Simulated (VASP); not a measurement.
# TeO (C2/c) in VASP: further runs

Runs on TeO. Level: PBE. Tasks: single point, relaxation of cell and atoms.

Program: VASP 6.6.1. These are calculated values, not measurements. Logs are shortened: lines on timing, memory, paths and dates and some standing lists are left out, and cuts for length are marked.

## 1. The cell of the first run

The structure is monoclinic, space group C2/c (No. 15). The conventional cell has a = 5.891 Å, b = 4.305 Å, c = 6.451 Å, α = 90.00°, β = 99.54°, γ = 90.00°. Within 3.2 Å of Te (site symmetry -1) lie 4 O at 2.45 to 2.47 Å. Within 3.7 Å of O (site symmetry 2) lie 6 Te at 2.45 to 3.50 Å and 6 O at 3.30 to 3.65 Å.

## 2. Single point, PBE

File INCAR:

```
  ALGO = Normal
  EDIFF = 1E-6
  ENCUT = 600
  GGA = PE
  GGA_COMPAT = False
  ISIF = 2
  ISMEAR = 0
  LASPH = True
  LCHARG = True
  LELF = True
  LREAL = False
  LVHAR = True
  LWAVE = False
  NBANDS = 20
  NELM = 120
  PREC = Accurate
  SIGMA = 0.1
```

File KPOINTS:

```
k-points
0
Gamma
  6 6 4
```

File POSCAR:

```
TeO
1.0
    2.9454797902     -2.1524006939      0.0000000000
    2.9454797902      2.1524006939      0.0000000000
   -1.0691317489      0.0000000000      6.3615747663
Te O
2 2
Direct
    0.0000000000      0.5000000000      0.0000000000
    0.5000000000      0.0000000000      0.5000000000
    0.5816000000      0.4184000000      0.2500000000
    0.4184000000      0.5816000000      0.7500000000
```

Potentials or basis: VASP PAW PBE potentials, release 64 (Te, O).

The run is started by

```bash
$ cat potpaw_PBE.64/Te/POTCAR potpaw_PBE.64/O/POTCAR > POTCAR
$ mpirun -np 1 vasp_std > vasp.out
```

OUTCAR:

```text
EDIFF = 1E-6
   ENCUT = 600
   GGA = PE
   ISIF = 2
   ISMEAR = 0
   LASPH = True
   LREAL = False
   NELM = 120
   PREC = Accurate

 ion  position               nearest neighbor table
   1  0.000  0.500  0.000-   3 2.45   4 2.45   4 2.47   3 2.47
   2  0.500  0.000  0.500-   4 2.45   3 2.45   4 2.47   3 2.47
   3  0.582  0.418  0.250-   2 2.45   1 2.45   2 2.47   1 2.47
   4  0.418  0.582  0.750-   1 2.45   2 2.45   2 2.47   1 2.47

  LATTYP: Found a base centered monoclinic cell.
 ALAT       =     5.8909595804
 B/A-ratio  =     0.7307470590
 C/A-ratio  =     1.0950319242
 COS(beta)  =    -0.1657365915

  Lattice vectors:

 A1 = (   2.9454797902,  -2.1524006939,   0.0000000000)
 A2 = (   2.9454797902,   2.1524006939,   0.0000000000)
 A3 = (  -1.0691317489,   0.0000000000,   6.3615747663)

Analysis of symmetry for initial positions (statically):
=====================================================================
 Subroutine PRICEL returns:
 Original cell was already a primitive cell.

 Routine SETGRP: Setting up the symmetry group for a
 base centered monoclinic supercell.

 Subroutine GETGRP returns: Found  4 space group operations
 (whereof  2 operations were pure point group operations)
 out of a pool of  4 trial point group operations.

The static configuration has the point symmetry S_2 .
 The point group associated with its full space group is C_2h.

Analysis of symmetry for dynamics (positions and initial velocities):
=====================================================================
 Subroutine PRICEL returns:
 Original cell was already a primitive cell.

 Routine SETGRP: Setting up the symmetry group for a
 base centered monoclinic supercell.

 Subroutine GETGRP returns: Found  4 space group operations
 (whereof  2 operations were pure point group operations)
 out of a pool of  4 trial point group operations.

The dynamic configuration has the point symmetry S_2 .
 The point group associated with its full space group is C_2h.

 Subroutine INISYM returns: Found  4 space group operations
 (whereof  2 operations are pure point group operations),
 and found     1 'primitive' translations

----------------------------------------------------------------------------------------

                                     Primitive cell

  volume of cell :      80.6629

  direct lattice vectors                    reciprocal lattice vectors
     2.945479790 -2.152400694  0.000000000     0.169751632 -0.232298754  0.028528606
     2.945479790  2.152400694  0.000000000     0.169751632  0.232298754  0.028528606
    -1.069131749  0.000000000  6.361574766     0.000000000  0.000000000  0.157193782

  length of vectors
     3.648106350  3.648106350  6.450788805     0.289123173  0.289123173  0.157193782

  position of ions in fractional coordinates (direct lattice)
     0.000000000  0.500000000  0.000000000
     0.500000000  0.000000000  0.500000000
     0.581600000  0.418400000  0.250000000
     0.418400000  0.581600000  0.750000000

  ion indices of the primitive-cell ions
   primitive index   ion index
                 1           1
                 2           2
                 3           3
                 4           4

----------------------------------------------------------------------------------------

 KPOINTS: k-points

Automatic generation of k-mesh.
 Grid dimensions read from file:
 generate k-points for:    6    6    4

 Generating k-lattice:

  Cartesian coordinates                     Fractional coordinates (reciprocal lattice)
     0.028291939 -0.038716459  0.004754768     0.166666667  0.000000000 -0.000000000
     0.028291939  0.038716459  0.004754768     0.000000000  0.166666667 -0.000000000
     0.000000000  0.000000000  0.039298446     0.000000000  0.000000000  0.250000000

  Length of vectors
     0.048187195  0.048187195  0.039298446

  Shift w.r.t. Gamma in fractional coordinates (k-lattice)
     0.000000000  0.000000000  0.000000000

 Subroutine IBZKPT returns following result:
 ===========================================

 Found     47 irreducible k-points:

 Following reciprocal coordinates:
            Coordinates               Weight
  0.000000  0.000000  0.000000      1.000000
  0.166667 -0.000000  0.000000      4.000000
  0.333333  0.000000  0.000000      4.000000
  0.500000 -0.000000  0.000000      2.000000
  0.166667  0.166667  0.000000      2.000000
  0.333333  0.166667  0.000000      4.000000
[... 16 lines left out ...]
 -0.333333  0.166667  0.250000      4.000000
 -0.166667  0.166667  0.250000      4.000000
 [... further k-points ...]
   k-points           NKPTS =     47   k-points in BZ     NKDIM =     47   number of bands    NBANDS=     20
   number of dos      NEDOS =    301   number of ions     NIONS =      4
   total plane-waves  NPLWV =  48600
   dimension x,y,z NGX =    30 NGY =   30 NGZ =   54
   dimension x,y,z NGXF=    60 NGYF=   60 NGZF=  108
   ions per type =               2   2
   NGX,Y,Z   is equivalent  to a cutoff of  13.67, 13.67, 13.92 a.u.
   NGXF,Y,Z  is equivalent  to a cutoff of  27.34, 27.34, 27.83 a.u.
 SYSTEM =  unknown system
   PREC   = accura    normal or accurate (medium, high low for compatibility)
   ISTART =      0    job   : 0-new  1-cont  2-samecut
   ICHARG =      2    charge: 1-file 2-atom 10-const
   ISPIN  =      1    spin polarized calculation?
   LNONCOLLINEAR =      F non collinear calculations
   LSORBIT =      F    spin-orbit coupling
   LASPH  =      T    aspherical Exc in radial PAW
   ENCUT  =  600.0 eV  44.10 Ry    6.64 a.u.   7.29  7.29 12.88*2*pi/ulx,y,z
   NELM   =    120;   NELMIN=  2; NELMDL= -5     # of ELM steps
   EDIFF  = 0.1E-05   stopping-criterion for ELM
   LREAL  =      F    real-space projection
   EDIFFG = 0.1E-04   stopping-criterion for IOM
   NSW    =      0    number of steps for IOM
   IBRION =     -1    ionic relax: 0-MD 1-quasi-New 2-CG
   NFREE  =      0    steps in history (QN), initial steepest desc. (CG)
   ISIF   =      2    stress and relaxation
   ISYM   =      2    0-nonsym 1-usesym 2-fastsym
   POTIM  = 0.5000    time-step for ionic-motion
   TEBEG  =    0.0;   TEEND  =   0.0 temperature during run
   PSTRESS=    0.0 pullay stress
   NELECT =      24.0000    total number of electrons
   NUPDOWN=      -1.0000    fix difference up-down
   EMIN   =  10.00;   EMAX   =-10.00  energy-range for DOS
   EFERMI =   0.00;   METHOD = LEGACY
   ISMEAR =     0;   SIGMA  =   0.10  broadening in eV -4-tet -1-fermi 0-gaus
   EFERMI_NEDOS =   21; number of points for ismear=-14 and -15
   IALGO  =     38    algorithm
   IMIX   =      4    mixing-type and parameters
     AMIX     =   0.40;   BMIX     =  1.00
     AMIX_MAG =   1.60;   BMIX_MAG =  1.00
  volume/ion in A,a.u.               =      20.17       136.09
  Fermi-wavevector in a.u.,A,eV,Ry     =   1.092917  2.065314 16.251728  1.194468
  Thomas-Fermi vector in A             =   2.229192
   LORBIT       =      0    0 simple, 1 ext, 2 COOP (PROOUT), +10 PAW based schemes
   GGA     = PE    functional components
   LHFCALC =     F    Hartree Fock is set to
   AEXX    =    0.0000 exact exchange contribution
   IVDW    =     0    specifies the selected vdW correction
   LEPSILON=     F    determine dielectric tensor
   LRPA    =     F    only Hartree local field effects (RPA)
 non-spin polarized calculation
 Gauss-broadening in eV      SIGMA  =   0.10
  energy-cutoff  :      600.00
  volume of cell :       80.66
 maximum number of plane-waves:      2707
 NGX is ok and might be reduce to    30
   NGX = 15   NGY = 15   NGZ = 25

 number of electron      24.0000001 magnetization

 Free energy of the ion-electron system (eV)
  ---------------------------------------------------
  ext. energy  EPLUGINS =         0.00000000
  ---------------------------------------------------
  free energy    TOTEN  =       -16.87216937 eV

  energy without entropy =      -16.86500146  energy(sigma->0) =      -16.86858542

 E-fermi :   5.6421     XC(G=0):  -9.7715

 val. band max:        5.6271704655   @ k =  -0.1667  -0.1667   0.2500
 cond. band min:       5.7175752552   @ k =  -0.3333   0.5000   0.2500
 fundamental gap:      0.0904047897
 Fermi energy:         5.6421035301

 k-point     1 :       0.0000    0.0000    0.0000
  band No.  band energies     occupation
      1     -13.0100      2.00000
      2     -12.3545      2.00000
      3      -6.1664      2.00000
      4      -4.7498      2.00000
      5       1.2605      2.00000
      6       1.6075      2.00000
[... 12 lines left out ...]
     19      13.7473      0.00000
     20      14.4684      0.00000

 k-point     2 :       0.1667   -0.0000    0.0000
  band No.  band energies     occupation
      1     -12.9255      2.00000
      2     -12.3147      2.00000
      3      -6.0160      2.00000
      4      -4.8624      2.00000
      5       1.0009      2.00000
      6       1.2558      2.00000
[... 12 lines left out ...]
     19      13.6979      0.00000
     20      15.1953      0.00000

 k-point     3 :       0.3333    0.0000    0.0000
  band No.  band energies     occupation
      1     -12.7452      2.00000
      2     -12.2338      2.00000
      3      -5.7744      2.00000
      4      -4.9981      2.00000
      5       0.3358      2.00000
      6       0.8308      2.00000
[... 12 lines left out ...]
     19      14.6597      0.00000
     20      15.4092      0.00000

 k-point     4 :       0.5000   -0.0000    0.0000
  band No.  band energies     occupation
      1     -12.6483      2.00000
      2     -12.1928      2.00000
      3      -5.7549      2.00000
      4      -4.9421      2.00000
      5       0.1875      2.00000
      6       0.6838      2.00000
[... 12 lines left out ...]
     19      14.1934      0.00000
     20      15.9984      0.00000

 k-point     5 :       0.1667    0.1667    0.0000
  band No.  band energies     occupation
      1     -12.8721      2.00000
      2     -12.2847      2.00000
      3      -5.8900      2.00000
      4      -4.9855      2.00000
      5       1.0693      2.00000
      6       1.3104      2.00000
[... 12 lines left out ...]
     19      14.0845      0.00000
     20      14.2861      0.00000

 k-point     6 :       0.3333    0.1667    0.0000
  band No.  band energies     occupation
      1     -12.7087      2.00000
      2     -12.2078      2.00000
      3      -5.6243      2.00000
      4      -5.1355      2.00000
      5       0.4103      2.00000
      6       0.5536      2.00000
[... 12 lines left out ...]
     19      13.5667      0.00000
     20      14.3962      0.00000

 k-point     7 :       0.5000    0.1667   -0.0000
  band No.  band energies     occupation
      1     -12.5940      2.00000
      2     -12.1613      2.00000
      3      -5.6439      2.00000
      4      -4.9717      2.00000
      5      -0.0744      2.00000
      6       0.2861      2.00000
[... 12 lines left out ...]
     19      14.3550      0.00000
     20      14.5509      0.00000
[... 277 lines left out ...]
 k-point    20 :       0.1667    0.1667    0.2500
  band No.  band energies     occupation
      1     -12.7799      2.00000
      2     -12.3993      2.00000
      3      -5.7745      2.00000
      4      -5.0454      2.00000
      5       0.8915      2.00000
      6       1.0538      2.00000
[... 12 lines left out ...]
     19      13.9623      0.00000
     20      14.3103      0.00000

 k-point    21 :       0.3333    0.1667    0.2500
  band No.  band energies     occupation
      1     -12.6272      2.00000
      2     -12.3045      2.00000
      3      -5.6414      2.00000
      4      -5.0616      2.00000
      5       0.4619      2.00000
      6       0.6838      2.00000
[... 12 lines left out ...]
     19      13.8033      0.00000
     20      14.6649      0.00000

 k-point    22 :       0.5000    0.1667    0.2500
  band No.  band energies     occupation
      1     -12.5299      2.00000
      2     -12.2357      2.00000
      3      -5.6256      2.00000
      4      -4.9524      2.00000
      5      -0.1247      2.00000
      6       0.2688      2.00000
[... 12 lines left out ...]
     19      14.5075      0.00000
     20      15.2757      0.00000

 k-point    23 :      -0.3333    0.1667    0.2500
  band No.  band energies     occupation
      1     -12.5939      2.00000
      2     -12.2665      2.00000
      3      -5.5249      2.00000
      4      -5.0796      2.00000
      5      -0.1128      2.00000
      6       0.2308      2.00000
[... 12 lines left out ...]
     19      15.3843      0.00000
     20      15.8650      0.00000

 k-point    24 :      -0.1667    0.1667    0.2500
  band No.  band energies     occupation
      1     -12.7501      2.00000
      2     -12.3602      2.00000
      3      -5.7014      2.00000
      4      -5.0403      2.00000
      5       0.4579      2.00000
      6       0.8810      2.00000
[... 12 lines left out ...]
     19      14.8108      0.00000
     20      15.2599      0.00000

 [... further k-points ...]

------------------------ aborting loop because EDIFF is reached ----------------------------------------

  FORCE on cell =-STRESS in cart. coord.  units (eV):
  Direction    XX          YY          ZZ          XY          YZ          ZX
  --------------------------------------------------------------------------------------
  -------------------------------------------------------------------------------------
  Total       -5.4409851     -2.9361642     -6.7296243      0.0000000      0.0000000      1.3144229
  in kB     -108.0722814    -58.3199476   -133.6680456      0.0000000      0.0000000     26.1078981
  external PRESSURE =    -100.0200915 kB  Pullay stress =       0.0000000 kB

 VOLUME and BASIS-vectors are now :
 -----------------------------------------------------------------------------
  energy-cutoff  :      600.00
  volume of cell :       80.66
      direct lattice vectors                 reciprocal lattice vectors
     2.945479790 -2.152400694  0.000000000     0.169751632 -0.232298754  0.028528606
     2.945479790  2.152400694  0.000000000     0.169751632  0.232298754  0.028528606
    -1.069131749  0.000000000  6.361574766     0.000000000  0.000000000  0.157193782

 POSITION                                       TOTAL-FORCE (eV/Angst)
 -----------------------------------------------------------------------------------
      1.47274      1.07620      0.00000        -0.000000      0.000000     -0.000000
      0.93817     -1.07620      3.18079        -0.000000      0.000000     -0.000000
      2.67820     -0.35127      1.59039        -0.000000      0.991377      0.000000
      2.14363      0.35127      4.77118         0.000000     -0.991377     -0.000000
 -----------------------------------------------------------------------------------
    total drift:                                0.000000     -0.000000      0.000000

  FREE ENERGIE OF THE ION-ELECTRON SYSTEM (eV)
  ---------------------------------------------------
  free  energy   TOTEN  =       -16.8721693660 eV

  energy  without entropy=      -16.8650014647  energy(sigma->0) =      -16.86858542
```

Wall time 2.7 min (1 thread of Intel Xeon 8259CL, shared host); peak memory 0.26 GiB.

What came out:

```yaml
Free_energy: -16.8722 eV
Pressure: -10.0 GPa
Largest_force: 0.991 eV/Å
Band_gap_on_the_k_mesh: zero (bands 12 and 13 overlap by 1.24 eV)
```

Forces on the atoms (eV/Å):
```
Te   0.000  0.000  0.000
Te   0.000  0.000  0.000
O    0.000  0.991  0.000
O    0.000 -0.991  0.000
```

Caveat: the stress differs along the axes, from -13 to -6 GPa; spin-orbit coupling is left out, which moves the levels of the heavy elements.

[end of part 1 of 2]

The gap in the log of VASP goes by the Fermi energy; the results here count the filled bands.